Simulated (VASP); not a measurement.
# CoPtO2 (R-3m) in VASP: single point with PBE+U

Aim: the single point of CoPtO2 with PBE+U.

Everything below comes from runs of VASP 6.6.1. Logs are shortened: lines on timing, memory, paths and dates and some standing lists are left out, and cuts for length are marked.

## Step 1: The cell of the first run

It takes space group R-3m (No. 166, trigonal). The conventional cell has a = 2.822 Å, b = 2.822 Å, c = 17.805 Å, α = 90.00°, β = 90.00°, γ = 120.00°. Within 2.5 Å of Co (site symmetry -3m) lie 6 O at 1.90 Å. Within 2.6 Å of Pt (site symmetry -3m) lie 2 O at 1.99 Å. O (site symmetry 3m) has 3 Co at 1.90 Å and 1 Pt at 1.99 Å and 3 O at 2.55 Å within 2.6 Å.

## Step 2: Single point, PBE+U (10.23 Å³/atom)

The input, INCAR:

```
SYSTEM = CoPtO2
PREC     = Accurate       ! precision mode
ENCUT    = 520            ! plane-wave cutoff, eV
EDIFF    = 1E-7           ! SCF threshold, eV
ISMEAR   = 0              ! smearing method
SIGMA    = 0.1            ! smearing width, eV
LREAL    = .FALSE.        ! projectors in reciprocal space
LASPH    = .TRUE.         ! aspherical terms in the spheres
NELM     = 150            ! most SCF steps
ALGO     = Fast           ! electronic algorithm
ISIF     = 2              ! what is computed and relaxed
LWAVE    = .FALSE.        ! write WAVECAR
LCHARG   = .TRUE.         ! write CHGCAR
LMAXMIX  = 4              ! l up to which the mixer works
LDAU     = .TRUE.         ! DFT+U
LDAUTYPE = 2            
LDAUL    = 2 -1 -1        ! shell
LDAUU    = 3.32 0 0       ! U, eV
LDAUJ    = 0 0 0        
LDAUPRINT= 1            
GGA      = PE             ! functional
LELF     = .TRUE.         ! ELF
LVHAR    = .TRUE.       
NBANDS   = 24             ! bands
```

The input, KPOINTS:

```
regular mesh
0
G
  18 18 18
  0 0 0
```

The input, POSCAR:

```
CoPtO2
1.0
    1.4110114660      0.8146478497      5.9349637376
   -1.4110114660      0.8146478497      5.9349637376
    0.0000000000     -1.6292956995      5.9349637376
Co Pt O
1 1 2
Direct
    0.5000000000      0.5000000000      0.5000000000
    0.0000000000      0.0000000000      0.0000000000
    0.8882745516      0.8882745516      0.8882745516
    0.1117254484      0.1117254484      0.1117254484
```

Potentials or basis: VASP PAW PBE potentials, release 64 (Co, Pt, O).

Command:

```
cat potpaw_PBE.64/Co/POTCAR potpaw_PBE.64/Pt/POTCAR potpaw_PBE.64/O/POTCAR > POTCAR
mpirun -np 1 vasp_std > vasp.out
```

OUTCAR:

```text
SYSTEM = CoPtO2
   PREC = Accurate
   ENCUT = 520
   EDIFF = 1E-7
   ISMEAR = 0
   LREAL = .FALSE.
   LASPH = .TRUE.
   NELM = 150
   ISIF = 2
   GGA = PE

 ion  position               nearest neighbor table
   1  0.500  0.500  0.500-   4 1.90   4 1.90   3 1.90   3 1.90   4 1.90   3 1.90
   2  0.000  0.000  0.000-   3 1.99   4 1.99
   3  0.888  0.888  0.888-   1 1.90   1 1.90   1 1.90   2 1.99
   4  0.112  0.112  0.112-   1 1.90   1 1.90   1 1.90   2 1.99

  LATTYP: Found a trigonal (rhomboedric) cell.
 ALAT       =     6.1545429597
 COS(alpha) =     0.8948765836

  Lattice vectors:

 A1 = (   1.4110114660,   0.8146478497,   5.9349637376)
 A2 = (  -1.4110114660,   0.8146478497,   5.9349637376)
 A3 = (   0.0000000000,  -1.6292956995,   5.9349637376)

Analysis of symmetry for initial positions (statically):
=====================================================================
 Subroutine PRICEL returns:
 Original cell was already a primitive cell.

 Routine SETGRP: Setting up the symmetry group for a
 trigonal (rhombohedral) supercell.

 Subroutine GETGRP returns: Found 12 space group operations
 (whereof 12 operations were pure point group operations)
 out of a pool of 12 trial point group operations.

The static configuration has the point symmetry D_3d.

Analysis of symmetry for dynamics (positions and initial velocities):
=====================================================================
 Subroutine PRICEL returns:
 Original cell was already a primitive cell.

 Routine SETGRP: Setting up the symmetry group for a
 trigonal (rhombohedral) supercell.

 Subroutine GETGRP returns: Found 12 space group operations
 (whereof 12 operations were pure point group operations)
 out of a pool of 12 trial point group operations.

The dynamic configuration has the point symmetry D_3d.

 Subroutine INISYM returns: Found 12 space group operations
 (whereof 12 operations are pure point group operations),
 and found     1 'primitive' translations
[... 150 lines left out ...]
 -0.0000  0.5878 -0.0000  0.0000  0.2647
  0.0000 -0.0000  0.9679 -0.0000  0.0000
  0.2647  0.0000 -0.0000  0.5878  0.0000
  0.0000  0.2647  0.0000  0.0000  0.7828

spin component  2

  0.7828 -0.0000  0.0000  0.2647  0.0000
 -0.0000  0.5878 -0.0000  0.0000  0.2647
  0.0000 -0.0000  0.9679 -0.0000  0.0000
  0.2647  0.0000 -0.0000  0.5878  0.0000
  0.0000  0.2647  0.0000  0.0000  0.7828

 occupancies and eigenvectors

  o =  0.4032  v =  0.5720  0.0000 -0.0000 -0.8202 -0.0000  0.0000  0.0000  0.0000  0.0000  0.0000      0.0000  0.0000  0.0000  0.0000  0.0000  0.0000  0.0000  0.0000  0.0000  0.0000
  o =  0.4032  v =  0.0000  0.0000  0.0000  0.0000  0.0000  0.5720  0.0000 -0.0000 -0.8202 -0.0000      0.0000  0.0000  0.0000  0.0000  0.0000  0.0000  0.0000  0.0000  0.0000  0.0000
  o =  0.4032  v =  0.0000  0.8202  0.0000  0.0000 -0.5720  0.0000  0.0000  0.0000  0.0000  0.0000      0.0000  0.0000  0.0000  0.0000  0.0000  0.0000  0.0000  0.0000  0.0000  0.0000
  o =  0.4032  v =  0.0000  0.0000  0.0000  0.0000  0.0000  0.0000  0.8202  0.0000  0.0000 -0.5720      0.0000  0.0000  0.0000  0.0000  0.0000  0.0000  0.0000  0.0000  0.0000  0.0000
  o =  0.9674  v =  0.0000  0.0000  0.0000  0.0000  0.0000 -0.8202  0.0000 -0.0000 -0.5720 -0.0000      0.0000  0.0000  0.0000  0.0000  0.0000  0.0000  0.0000  0.0000  0.0000  0.0000
  o =  0.9674  v = -0.8202  0.0000 -0.0000 -0.5720 -0.0000  0.0000  0.0000  0.0000  0.0000  0.0000      0.0000  0.0000  0.0000  0.0000  0.0000  0.0000  0.0000  0.0000  0.0000  0.0000
  o =  0.9674  v =  0.0000  0.5720 -0.0000 -0.0000  0.8202  0.0000  0.0000  0.0000  0.0000  0.0000      0.0000  0.0000  0.0000  0.0000  0.0000  0.0000  0.0000  0.0000  0.0000  0.0000
  o =  0.9674  v =  0.0000  0.0000  0.0000  0.0000  0.0000  0.0000  0.5720 -0.0000 -0.0000  0.8202      0.0000  0.0000  0.0000  0.0000  0.0000  0.0000  0.0000  0.0000  0.0000  0.0000
  o =  0.9679  v =  0.0000 -0.0000 -1.0000  0.0000 -0.0000  0.0000  0.0000  0.0000  0.0000  0.0000      0.0000  0.0000  0.0000  0.0000  0.0000  0.0000  0.0000  0.0000  0.0000  0.0000
  o =  0.9679  v =  0.0000  0.0000  0.0000  0.0000  0.0000  0.0000 -0.0000 -1.0000  0.0000 -0.0000      0.0000  0.0000  0.0000  0.0000  0.0000  0.0000  0.0000  0.0000  0.0000  0.0000

 number of electron      30.9999996 magnetization

 Free energy of the ion-electron system (eV)
  ---------------------------------------------------
  ext. energy  EPLUGINS =         0.00000000
  ---------------------------------------------------
  free energy    TOTEN  =       -24.39014806 eV

  energy without entropy =      -24.38716559  energy(sigma->0) =      -24.38865682

 E-fermi :   8.7195     XC(G=0): -12.6910

 val. band max:        8.6904134597   @ k =  -0.3333   0.5000   0.2778
 cond. band min:       8.7964049263   @ k =  -0.4444  -0.4444   0.0556
 fundamental gap:      0.1059914666
 Fermi energy:         8.7194870688

 k-point     1 :       0.0000    0.0000    0.0000
  band No.  band energies     occupation
      1     -12.7899      2.00000
      2     -10.9085      2.00000
      3      -1.0851      2.00000
      4       1.6752      2.00000
      5       2.2669      2.00000
      6       2.2669      2.00000
[... 637 lines left out ...]
     23      22.5313      0.00000
     24      23.0027      0.00000

 [... further k-points ...]

------------------------ aborting loop because EDIFF is reached ----------------------------------------

  FORCE on cell =-STRESS in cart. coord.  units (eV):
  Direction    XX          YY          ZZ          XY          YZ          ZX
  --------------------------------------------------------------------------------------
  -------------------------------------------------------------------------------------
  Total        1.4186218      1.4186218      1.8185624      0.0000000     -0.0000000     -0.0000000
  in kB       55.5274140     55.5274140     71.1818085      0.0000000     -0.0000000     -0.0000000
  external PRESSURE =      60.7455455 kB  Pullay stress =       0.0000000 kB

 VOLUME and BASIS-vectors are now :
 -----------------------------------------------------------------------------
  energy-cutoff  :      520.00
  volume of cell :       40.93
      direct lattice vectors                 reciprocal lattice vectors
     1.411011466  0.814647850  5.934963738     0.354355731  0.204587377  0.056164342
    -1.411011466  0.814647850  5.934963738    -0.354355731  0.204587377  0.056164342
     0.000000000 -1.629295700  5.934963738     0.000000000 -0.409174754  0.056164342

 POSITION                                       TOTAL-FORCE (eV/Angst)
 -----------------------------------------------------------------------------------
      0.00000     -0.00000      8.90245         0.000000      0.000000      0.000000
      0.00000      0.00000      0.00000         0.000000      0.000000     -0.000000
      0.00000     -0.00000     15.81563         0.000000      0.000000     -0.113321
      0.00000     -0.00000      1.98926         0.000000     -0.000000      0.113321
 -----------------------------------------------------------------------------------
    total drift:                               -0.000000      0.000000      0.000000

  FREE ENERGIE OF THE ION-ELECTRON SYSTEM (eV)
  ---------------------------------------------------
  free  energy   TOTEN  =       -24.3901480633 eV

  energy  without entropy=      -24.3871655855  energy(sigma->0) =      -24.38865682
```

OSZICAR:

```text
N       E                     dE             d eps       ncg     rms          rms(c)
DAV:   1     0.238442311488E+03    0.23844E+03   -0.15117E+04 28256   0.143E+03
DAV:   2    -0.997570071621E+01   -0.24842E+03   -0.22398E+03 30216   0.343E+02
DAV:   3    -0.273655120673E+02   -0.17390E+02   -0.16942E+02 34096   0.102E+02
[... 10 lines left out ...]
RMM:  14    -0.243901454949E+02   -0.58454E-04   -0.31497E-04 37910   0.129E-01    0.292E-02
RMM:  15    -0.243901513199E+02   -0.58250E-05   -0.82737E-05 34549   0.650E-02    0.453E-02
RMM:  16    -0.243901466803E+02    0.46396E-05   -0.34759E-05 34365   0.435E-02    0.102E-02
RMM:  17    -0.243901478416E+02   -0.11612E-05   -0.12884E-05 41265   0.194E-02    0.615E-03
RMM:  18    -0.243901480241E+02   -0.18258E-06   -0.11664E-06 34508   0.621E-03    0.535E-03
RMM:  19    -0.243901480633E+02   -0.39188E-07   -0.21382E-07 23365   0.396E-03
   1 F= -.24390148E+02 E0= -.24388657E+02  d E =-.298248E-02
```

stdout:

```text
POSCAR found type information on POSCAR CoPtO
 POSCAR found :  3 types and       4 ions
 scaLAPACK will be used
 LDA part: xc-table for (Slater+PW92), standard interpolation
 POSCAR, INCAR and KPOINTS ok, starting setup
 FFT: planning ... GRIDC
 FFT: planning ... GRID_SOFT
 FFT: planning ... GRID
 WAVECAR not read
 entering main loop
WARNING in EDDRMM: call to ZHEGV failed, returncode =   8  4     23
WARNING in EDDRMM: call to ZHEGV failed, returncode =   8  4     22
WARNING in EDDRMM: call to ZHEGV failed, returncode =   8  4     22
WARNING in EDDRMM: call to ZHEGV failed, returncode =   8  4     23
WARNING in EDDRMM: call to ZHEGV failed, returncode =   8  4     24
WARNING in EDDRMM: call to ZHEGV failed, returncode =   8  4     22
WARNING in EDDRMM: call to ZHEGV failed, returncode =   8  4     22
WARNING in EDDRMM: call to ZHEGV failed, returncode =   6  3     22
```

Run time: 63 min. Hardware: 1 thread of Oxide Virtual Turin-like, shared host; peak memory 0.77 GiB.

What came out:

| Quantity | Value |
| --- | --- |
| Free energy | -24.3901 eV |
| Pressure | 6.1 GPa |
| Largest force | 0.113 eV/Å |
| Band gap on the k mesh | zero (an odd number of electrons rules out a gap without spin polarisation) |

Forces in eV/Å, atoms in the order of the input:
```
Co   0.000  0.000  0.000
Pt   0.000  0.000  0.000
O    0.000  0.000 -0.113
O    0.000  0.000  0.113
```

Levels at points of the mesh, in eV from the Fermi level:
| k point | band 12 | band 13 | band 14 | band 15 | band 16 | band 17 | band 18 | band 19 | band 20 | band 21 |
| --- | --- | --- | --- | --- | --- | --- | --- | --- | --- | --- |
| (0.00, 0.00, 0.00) | -3.03 | -3.03 | -2.82 | -1.59 | -1.59 | 1.99 | 1.99 | 2.88 | 5.63 | 9.06 |
| (0.50, 0.00, 0.00) | -2.61 | -2.33 | -1.37 | 0.08 | 1.22 | 1.41 | 1.50 | 2.56 | 7.25 | 9.99 |
| (0.50, 0.50, 0.00) | -2.68 | -2.12 | -1.95 | 0.08 | 0.36 | 1.93 | 2.31 | 2.57 | 7.93 | 9.12 |
| (0.50, 0.50, 0.50) | -3.08 | -3.08 | -2.10 | -0.66 | -0.66 | 1.56 | 1.56 | 4.19 | 4.60 | 8.85 |

Eigenvalues of the final occupation matrices:
| site | spin | trace | eigenvalues |
| --- | --- | --- | --- |
| site 1 d | 1 | 3.71 | 0.40 0.40 0.97 0.97 0.97 |
| site 1 d | 2 | 3.71 | 0.40 0.40 0.97 0.97 0.97 |

Caveat: the cell stands under pressure; spin-orbit coupling is left out, which moves the levels of the heavy elements; an odd number of electrons without spin polarisation forces a metal; a magnetic or distorted state may lie lower; the run has no spin polarisation; U without spin polarisation on a metal has little footing.

The gap in the log of VASP goes by the Fermi energy; the results here count the filled bands.